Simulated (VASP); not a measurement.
A run of VASP 6.6.1 is set up as follows.

File INCAR:

```
PREC     = Accurate       # precision mode
ENCUT    = 600            # plane-wave cutoff, eV
EDIFF    = 1E-6           # SCF threshold, eV
ISMEAR   = 0              # smearing method
SIGMA    = 0.05           # smearing width, eV
LREAL    = False          # projectors in reciprocal space
LASPH    = True           # aspherical terms in the spheres
NELM     = 200            # most SCF steps
ALGO     = Normal         # electronic algorithm
ISIF     = 2              # what is computed and relaxed
LWAVE    = False          # write WAVECAR
LCHARG   = False          # write CHGCAR
ISPIN    = 2              # spin polarisation
MAGMOM   = 6.82           # initial moments
LORBIT   = 11             # projections on sites
LMAXMIX  = 6              # l up to which the mixer works
LDAU     = True           # DFT+U
LDAUTYPE = 2            
LDAUL    = 3              # shell
LDAUU    = 6              # U, eV
LDAUJ    = 0            
LDAUPRINT= 1            
GGA      = PE             # functional
NBANDS   = 18             # bands
GGA_COMPAT= False
```

The input KPOINTS:

```
regular mesh
0
Gamma
  6 6 6
```

Contents of POSCAR:

```
Sm
1.0
   -2.3118018372      2.3118018372      2.3118018372
    2.3118018372     -2.3118018372      2.3118018372
    2.3118018372      2.3118018372     -2.3118018372
Sm
1
Direct
    0.0000000000      0.0000000000      0.0000000000
```

Potentials or basis: VASP PAW PBE potentials, release 64 (Sm).

The run is started by

```sh
$ cat potpaw_PBE.64/Sm/POTCAR > POTCAR
$ mpirun -np 1 vasp_std > vasp.out
```

(1) What does it give for the pressure?

(2) Estimate the net moment.

(3) Estimate the site moments.

Results:

(1) -1.8 GPa.

(2) 6.53 μB per cell.

(3) Sm +5.74 μB.

Caveat: the magnetic or orbital state may not be the lowest.

Timing: the PBE+U single point behind this took 34 s on one MPI rank of Intel Xeon (Emerald Rapids). The host was shared with other jobs.
